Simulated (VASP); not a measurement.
# Ta6H in VASP: relaxation of the atoms with PBE

Aim: the relaxation of the atoms of Ta6H with PBE.

All numbers are computed with VASP 6.6.1; they aren't measurements. Logs are shortened: lines on timing, memory, paths and dates and some standing lists are left out, and cuts for length are marked.

## (1) The cell of the first run

The cell holds a slab with vacuum, 7 atoms: a = 4.694 Å, b = 4.694 Å, c = 19.988 Å, α = 90.00°, β = 90.00°, γ = 120.00°.

## (2) Relaxation of the atoms, PBE

Contents of INCAR:

```
SYSTEM = Ta6H
PREC     = Accurate       ! precision mode
ENCUT    = 520            ! plane-wave cutoff, eV
EDIFF    = 1E-6           ! SCF threshold, eV
ISMEAR   = 0              ! smearing method
SIGMA    = 0.1            ! smearing width, eV
LREAL    = .FALSE.        ! projectors in reciprocal space
LASPH    = .TRUE.         ! aspherical terms in the spheres
NELM     = 100            ! most SCF steps
ALGO     = Normal         ! electronic algorithm
ISIF     = 2              ! what is computed and relaxed
LWAVE    = .FALSE.        ! write WAVECAR
LCHARG   = .FALSE.        ! write CHGCAR
LDIPOL   = .TRUE.       
IDIPOL   = 3            
DIPOL    = 0.5 0.5 0.338
GGA      = PE             ! functional
IBRION   = 2              ! ionic algorithm
NSW      = 36             ! ionic steps
EDIFFG   = -0.025         ! ionic threshold
```

Contents of KPOINTS:

```
regular mesh
0
G
  6 6 1
  0 0 0
```

Contents of POSCAR:

```
Ta6H
1.0
    4.6937283341      0.0000000000      0.0000000000
   -2.3468641670      4.0648879758      0.0000000000
    0.0000000000      0.0000000000     19.9881921123
Ta H
6 1
Selective dynamics
Direct
    0.6666666667      0.3333333333      0.2001181486  F F F
    0.3333333333      0.6666666667      0.2480516124  F F F
    0.0000000000      0.0000000000      0.2959850763  F F F
    0.6666666667      0.3333333333      0.3401842451  F F F
    0.3333333333      0.6666666667      0.3819724402  F F F
    0.0000000000      0.0000000000      0.4246603227  F F F
    0.3333333333      0.6666666667      0.4755718223  F F T
```

Potentials or basis: VASP PAW PBE potentials, release 64 (Ta_pv, H).

Run with:

```console
cat potpaw_PBE.64/Ta_pv/POTCAR potpaw_PBE.64/H/POTCAR > POTCAR
mpirun -np 1 vasp_std > vasp.out
```

OUTCAR:

```text
SYSTEM = Ta6H
   PREC = Accurate
   ENCUT = 520
   EDIFF = 1E-6
   ISMEAR = 0
   LREAL = .FALSE.
   LASPH = .TRUE.
   NELM = 100
   ISIF = 2
   GGA = PE
   IBRION = 2
   NSW = 36
   EDIFFG = -0.025

 ion  position               nearest neighbor table
   1  0.667  0.333  0.200-   4 2.80   2 2.87   2 2.87   2 2.87   3 3.32   3 3.32   3 3.32
   2  0.333  0.667  0.248-   5 2.68   1 2.87   1 2.87   3 2.87   1 2.87   3 2.87   3 2.87   4 3.28
                             4 3.28   4 3.28
   3  0.000  0.000  0.296-   6 2.57   4 2.85   4 2.85   4 2.85   2 2.87   2 2.87   2 2.87   5 3.21
                             5 3.21   5 3.21   1 3.32   1 3.32   1 3.32
   4  0.667  0.333  0.340-   1 2.80   5 2.84   5 2.84   5 2.84   3 2.85   3 2.85   3 2.85   6 3.19
                             6 3.19   6 3.19   2 3.28   2 3.28   2 3.28
   5  0.333  0.667  0.382-   7 1.87   2 2.68   4 2.84   4 2.84   4 2.84   6 2.84   6 2.84   6 2.84
                             3 3.21   3 3.21   3 3.21
   6  0.000  0.000  0.425-   3 2.57   5 2.84   5 2.84   5 2.84   4 3.19   4 3.19   4 3.19
   7  0.333  0.667  0.476-   5 1.87

  LATTYP: Found a hexagonal cell.
 ALAT       =     4.6937283341
 C/A-ratio  =     4.2584893478

  Lattice vectors:

 A1 = (   4.6937283341,   0.0000000000,   0.0000000000)
 A2 = (  -2.3468641670,   4.0648879758,   0.0000000000)
 A3 = (   0.0000000000,   0.0000000000,  19.9881921123)

Analysis of symmetry for initial positions (statically):
=====================================================================
 Subroutine PRICEL returns:
 Original cell was already a primitive cell.

 Routine SETGRP: Setting up the symmetry group for a
 hexagonal supercell.

 Subroutine GETGRP returns: Found  6 space group operations
 (whereof  6 operations were pure point group operations)
 out of a pool of 24 trial point group operations.

The static configuration has the point symmetry C_3v.

Analysis of symmetry for dynamics (positions and initial velocities):
=====================================================================
 Subroutine PRICEL returns:
 Original cell was already a primitive cell.

 Routine SETGRP: Setting up the symmetry group for a
 hexagonal supercell.

 Subroutine GETGRP returns: Found  6 space group operations
 (whereof  6 operations were pure point group operations)
 out of a pool of 24 trial point group operations.

The dynamic configuration has the point symmetry C_3v.

Analysis of constrained symmetry for selective dynamics:
=====================================================================
 Subroutine PRICEL returns:
 Original cell was already a primitive cell.

 Routine SETGRP: Setting up the symmetry group for a
 hexagonal supercell.

 Subroutine GETGRP returns: Found  6 space group operations
 (whereof  6 operations were pure point group operations)
 out of a pool of 24 trial point group operations.

The constrained configuration has the point symmetry C_3v.

 Subroutine INISYM returns: Found  6 space group operations
 (whereof  6 operations are pure point group operations),
 and found     1 'primitive' translations

----------------------------------------------------------------------------------------

                                     Primitive cell

  volume of cell :     381.3643

  direct lattice vectors                    reciprocal lattice vectors
     4.693728334  0.000000000  0.000000000     0.213050251  0.123004620  0.000000000
    -2.346864167  4.064887976  0.000000000     0.000000000  0.246009240  0.000000000
     0.000000000  0.000000000 19.988192112     0.000000000  0.000000000  0.050029537

  length of vectors
     4.693728334  4.693728334 19.988192112     0.246009240  0.246009240  0.050029537

  position of ions in fractional coordinates (direct lattice)
     0.666666667  0.333333333  0.200118149
     0.333333333  0.666666667  0.248051612
     0.000000000  0.000000000  0.295985076
     0.666666667  0.333333333  0.340184245
     0.333333333  0.666666667  0.381972440
     0.000000000  0.000000000  0.424660323
     0.333333333  0.666666667  0.475571822

  ion indices of the primitive-cell ions
   primitive index   ion index
                 1           1
                 2           2
                 3           3
                 4           4
                 5           5
                 6           6
                 7           7

----------------------------------------------------------------------------------------

 KPOINTS: regular mesh

Automatic generation of k-mesh.
 Grid dimensions read from file:
 generate k-points for:    6    6    1

 Generating k-lattice:

  Cartesian coordinates                     Fractional coordinates (reciprocal lattice)
     0.035508375  0.020500770  0.000000000     0.166666667  0.000000000  0.000000000
     0.000000000  0.041001540  0.000000000     0.000000000  0.166666667  0.000000000
     0.000000000  0.000000000  0.050029537     0.000000000  0.000000000  1.000000000

  Length of vectors
     0.041001540  0.041001540  0.050029537

  Shift w.r.t. Gamma in fractional coordinates (k-lattice)
     0.000000000  0.000000000  0.000000000

 Subroutine IBZKPT returns following result:
 ===========================================

 Found      7 irreducible k-points:

 Following reciprocal coordinates:
            Coordinates               Weight
  0.000000  0.000000  0.000000      1.000000
  0.166667 -0.000000  0.000000      6.000000
  0.333333  0.000000  0.000000      6.000000
  0.500000  0.000000  0.000000      3.000000
  0.166667  0.166667  0.000000      6.000000
  0.333333  0.166667  0.000000     12.000000
  0.333333  0.333333  0.000000      2.000000
   k-points           NKPTS =      7   k-points in BZ     NKDIM =      7   number of bands    NBANDS=     40
   number of dos      NEDOS =    301   number of ions     NIONS =      7
   total plane-waves  NPLWV = 194400
   dimension x,y,z NGX =    36 NGY =   36 NGZ =  150
   dimension x,y,z NGXF=    72 NGYF=   72 NGZF=  300
   ions per type =               6   1
   NGX,Y,Z   is equivalent  to a cutoff of  12.75, 12.75, 12.48 a.u.
   NGXF,Y,Z  is equivalent  to a cutoff of  25.50, 25.50, 24.95 a.u.
 SYSTEM =  Ta6H
   PREC   = accura    normal or accurate (medium, high low for compatibility)
   ISTART =      0    job   : 0-new  1-cont  2-samecut
   ICHARG =      2    charge: 1-file 2-atom 10-const
   ISPIN  =      1    spin polarized calculation?
   LNONCOLLINEAR =      F non collinear calculations
   LSORBIT =      F    spin-orbit coupling
   LASPH  =      T    aspherical Exc in radial PAW
   ENCUT  =  520.0 eV  38.22 Ry    6.18 a.u.   8.73  8.73 37.16*2*pi/ulx,y,z
   NELM   =    100;   NELMIN=  2; NELMDL= -5     # of ELM steps
   EDIFF  = 0.1E-05   stopping-criterion for ELM
   LREAL  =      F    real-space projection
   EDIFFG = -.3E-01   stopping-criterion for IOM
   NSW    =     36    number of steps for IOM
   IBRION =      2    ionic relax: 0-MD 1-quasi-New 2-CG
   NFREE  =      1    steps in history (QN), initial steepest desc. (CG)
   ISIF   =      2    stress and relaxation
   ISYM   =      2    0-nonsym 1-usesym 2-fastsym
   POTIM  = 0.5000    time-step for ionic-motion
   TEBEG  =    0.0;   TEEND  =   0.0 temperature during run
   PSTRESS=    0.0 pullay stress
   NELECT =      67.0000    total number of electrons
   NUPDOWN=      -1.0000    fix difference up-down
   EMIN   =  10.00;   EMAX   =-10.00  energy-range for DOS
   EFERMI =   0.00;   METHOD = LEGACY
   ISMEAR =     0;   SIGMA  =   0.10  broadening in eV -4-tet -1-fermi 0-gaus
   EFERMI_NEDOS =   21; number of points for ismear=-14 and -15
   IALGO  =     38    algorithm
   IMIX   =      4    mixing-type and parameters
     AMIX     =   0.40;   BMIX     =  1.00
     AMIX_MAG =   1.60;   BMIX_MAG =  1.00
  volume/ion in A,a.u.               =      54.48       367.65
  Fermi-wavevector in a.u.,A,eV,Ry     =   0.916895  1.732681 11.438377  0.840697
  Thomas-Fermi vector in A             =   2.041803
   LORBIT       =      0    0 simple, 1 ext, 2 COOP (PROOUT), +10 PAW based schemes
   GGA     = PE    functional components
   LHFCALC =     F    Hartree Fock is set to
   AEXX    =    0.0000 exact exchange contribution
   IVDW    =     0    specifies the selected vdW correction
   LEPSILON=     F    determine dielectric tensor
   LRPA    =     F    only Hartree local field effects (RPA)
 conjugate gradient relaxation of ions
 non-spin polarized calculation
 Gauss-broadening in eV      SIGMA  =   0.10
  energy-cutoff  :      520.00
  volume of cell :      381.36
 maximum number of plane-waves:     10285
 NGX is ok and might be reduce to    36

 dipolmoment           0.000000      0.000000     -0.004865 electrons x Angstroem

--------------------------------------- Ionic step        1  -------------------------------------------

 number of electron      66.9999991 magnetization

 Free energy of the ion-electron system (eV)
  ---------------------------------------------------
  ext. energy  EPLUGINS =         0.00000000
  ---------------------------------------------------
  free energy    TOTEN  =       -67.74364154 eV

  energy without entropy =      -67.69533195  energy(sigma->0) =      -67.71948675

------------------------ aborting loop because EDIFF is reached ----------------------------------------

  FORCE on cell =-STRESS in cart. coord.  units (eV):
  Direction    XX          YY          ZZ          XY          YZ          ZX
  --------------------------------------------------------------------------------------
  -------------------------------------------------------------------------------------
  Total       -5.1664459     -5.1664459     -1.4002769     -0.0000000     -0.0000000      0.0000000
  in kB      -21.7051316    -21.7051316     -5.8828052     -0.0000000     -0.0000000      0.0000000
  external PRESSURE =     -16.4310228 kB  Pullay stress =       0.0000000 kB
[... 69 lines left out ...]
--------------------------------------- Ionic step        3  -------------------------------------------

 number of electron      66.9999991 magnetization

 dipolmoment           0.000000      0.000000      0.060660 electrons x Angstroem

 Free energy of the ion-electron system (eV)
  ---------------------------------------------------
  ext. energy  EPLUGINS =         0.00000000
  ---------------------------------------------------
  free energy    TOTEN  =       -67.74470271 eV

  energy without entropy =      -67.69609733  energy(sigma->0) =      -67.72040002

 E-fermi :  -0.9504     XC(G=0):  -4.7817

 val. band max:       -0.9661636984   @ k =   0.3333   0.3333   0.0000
 cond. band min:      -0.9449739460   @ k =   0.3333   0.1667   0.0000
 fundamental gap:      0.0211897525
 Fermi energy:        -0.9504387217

 k-point     1 :       0.0000    0.0000    0.0000
  band No.  band energies     occupation
      1     -35.7124      2.00000
      2     -35.6542      2.00000
      3     -35.4075      2.00000
      4     -35.4075      2.00000
      5     -35.2870      2.00000
      6     -35.2870      2.00000
[... 290 lines left out ...]
     39       0.3346      0.00000
     40       0.5018      0.00000

------------------------ aborting loop because EDIFF is reached ----------------------------------------

 vacuum level on the upper side and lower side of the slab       (xc-potential included)         0.078        -0.498

  FORCE on cell =-STRESS in cart. coord.  units (eV):
  Direction    XX          YY          ZZ          XY          YZ          ZX
  --------------------------------------------------------------------------------------
  -------------------------------------------------------------------------------------
  Total       -5.1783140     -5.1783140     -1.6239996     -0.0000000     -0.0000000      0.0000000
  in kB      -21.7549914    -21.7549914     -6.8227026     -0.0000000     -0.0000000      0.0000000
  external PRESSURE =     -16.7775618 kB  Pullay stress =       0.0000000 kB
[... 22 lines left out ...]
  FREE ENERGIE OF THE ION-ELECTRON SYSTEM (eV)
  ---------------------------------------------------
  free  energy   TOTEN  =       -67.7447027117 eV

  energy  without entropy=      -67.6960973268  energy(sigma->0) =      -67.72040002

 reached required accuracy - stopping structural energy minimisation

 vacuum level on the upper side and lower side of the slab         2.911         2.314
```

Run time: 8.5 min. Hardware: 1 thread of Intel Xeon 8481C, shared host; peak memory 0.52 GiB.

Results:

```yaml
Free_energy: -67.7447 eV
Energy_gained_by_relaxing: 0.2 meV/atom
Ionic_steps: 3
Band_gap_on_the_k_mesh: zero (an odd number of electrons rules out a gap without spin polarisation)
```

Step by step:
```csv
step,energy change (eV),largest force on free atoms (eV/Å),pressure (GPa)
1,0.0000,0.1327,-1.64
2,-0.0007,0.0794,-1.66
3,-0.0011,0.0025,-1.68
```

Final structure:
```
Ta H
1.0
     4.69373    0.00000    0.00000
    -2.34686    4.06489    0.00000
     0.00000    0.00000   19.98819
Ta H
6 1
Direct
  0.66667 0.33333 0.20012
  0.33333 0.66667 0.24805
  0.00000 0.00000 0.29599
  0.66667 0.33333 0.34018
  0.33333 0.66667 0.38197
  0.00000 0.00000 0.42466
  0.33333 0.66667 0.47637
```

Caveat: spin-orbit coupling is left out, which moves the levels of the heavy elements.

The gap in the log of VASP goes by the Fermi energy; the results here count the filled bands.